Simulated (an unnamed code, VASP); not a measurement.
One calculation of TeW, two programs

```
Te W
1.0
     2.81060    0.00000    0.00000
     0.00000    2.81060    0.00000
     0.00000    0.00000    5.71673
Te W
1 1
Direct
  0.50000 0.50000 0.00000
  0.50000 0.50000 0.50000
```

Alike in both runs: functional PBE; k mesh 6 × 6 × 5; occupations gaussian, width 0.2 eV; no spin polarisation.

The unnamed code relaxed the structure, and its values are those at the end. VASP's run is a single point on that final structure, the one shown.

|  | VASP | unnamed code |
| --- | --- | --- |
| version | VASP 6.6.1 | unnamed code |
| potentials or method | VASP PAW PBE potentials, release 64 (Te, W_sv) | scalar-relativistic, plane waves, PAW |
| plane-wave cutoff (eV) | 500 | 420 |
| valence electrons in the cell | 20 | 30 |

The unnamed code gave:

| Quantity | Value |
| --- | --- |
| gap on the k mesh at the Fermi level (eV) | none |
| pressure (GPa) | 0.0 |

Task: What did VASP give for the same quantities?

Result: gap on the k mesh at the Fermi level (eV): none; pressure (GPa): 0.1.

A gap of «none» marks a metal or a gap that the smearing closes. With one functional, cell and mesh, what is left measures potentials, basis and numerics. VASP's potentials hold 20 valence electrons a cell and the unnamed code's 30, so a difference there can come from the potentials and not from the codes.

The k mesh is coarse, so the values compare programs but aren't converged. Neither program's run includes spin-orbit coupling.

How long it took:

|  | unnamed code | VASP |
| --- | --- | --- |
| wall time | 13 s | not given |
| run on | 1 thread | 1 core |
| processor | Intel Xeon 6975P-C (Granite Rapids) | AMD EPYC 7R13 (Zen 3) |
| launch command | `dft run input.yaml --threads 1 --pin off --max-ram 2560MiB --backend cpu --events-out ev --progress --plain --runs-dir out` | `mpirun -np 1 vasp_std > vasp.out` |

Each run was timed once on a shared host, so it is rough. The unnamed code's time covers its whole relaxation, of 13 steps. The unnamed code was a development build.
